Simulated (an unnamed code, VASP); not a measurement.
# KBr: VASP beside the unnamed code

```
K Br
1.0
     0.00000    3.49378    3.26016
     3.49378    0.00000    3.26016
     3.49378    3.49378    0.00000
K Br
1 1
Cartesian
  0.0000 0.0000 0.0000
  3.4938 3.4938 3.2602
```

Change from the starting cell: epitaxial_xy strain +5.8%.

Alike in both runs: task single point; functional PBE; k mesh 6 × 6 × 6; occupations fermi-dirac, width 0.02 eV; no spin polarisation.

|  | VASP | unnamed code |
| --- | --- | --- |
| version | VASP 6.6.1 | unnamed code |
| potentials or method | VASP PAW PBE potentials, release 64 (K_sv, Br) | plane waves, PAW |
| plane-wave cutoff (eV) | 520 | 420 |
| valence electrons in the cell | 16 | 16 |

The unnamed code gave:

| Item | Value |
| --- | --- |
| gap on the k mesh at the Fermi level (eV) | 4.17 |
| pressure (GPa) | -0.5 |
| traceless stress, the component that is largest in VASP (GPa) | 1.01 |

**Question.** Estimate VASP's values.

**Answer.** gap on the k mesh at the Fermi level (eV): 4.17; pressure (GPa): -0.4; traceless stress, the component that is largest in VASP (GPa): 1.02.
